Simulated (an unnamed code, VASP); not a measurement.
Two plane-wave programs on MgReSe3

```
Mg Re Se
1.0
     4.72643    0.00000    0.00000
     0.00000    4.72643    0.00000
     0.00000    0.00000    4.72643
Mg Re Se
1 1 3
Cartesian
  2.3632 2.3632 2.3632
  0.0000 0.0000 0.0000
  0.0000 2.3632 2.3632
  2.3632 0.0000 2.3632
  2.3632 2.3632 0.0000
```

Alike in both runs: task relaxation of cell and atoms; functional PBE; k mesh 4 × 4 × 4; occupations gaussian, width 0.1 eV; collinear spin.

|  | VASP | unnamed code |
| --- | --- | --- |
| version | VASP 6.6.1 | unnamed code |
| potentials or method | VASP PAW PBE potentials, release 64 (Mg, Re, Se) | scalar-relativistic, plane waves, PAW |
| plane-wave cutoff (eV) | 600 | 420 |
| valence electrons in the cell | 27 | 73 |

```tsv
	VASP	unnamed code	unnamed code less VASP
gap on the k mesh at the Fermi level, each at its own relaxed structure (eV)	none	none	-
net moment per atom (μB)	0.64	0.64	+0.001
size of the moment on the site where the two differ most (μB)	3.85	4.04	+0.194
relaxed volume (Å³/atom)	24.26	24.26	+0.004
relaxed length of the cell vector where the two differ most in proportion (Å)	4.950	4.950	+0.0003
```

Site moments also hang on the region over which each program counts them. A gap of «none» marks a metal or a gap that the smearing closes. VASP's potentials hold 27 valence electrons a cell and the unnamed code's 73, so a difference there can come from the potentials and not from the codes.

Neither program's run includes spin-orbit coupling.

Cost of the runs:

- unnamed code: 37 s of wall time on 1 thread of an Arm Neoverse V2, started by `dft run input.yaml --threads 1 --pin off --max-ram 2560MiB --backend cpu --events-out ev --progress --plain --runs-dir out`.

Each run was timed once on a shared host, so it is rough. The unnamed code's time covers its whole relaxation, of 5 steps. The unnamed code was a development build.
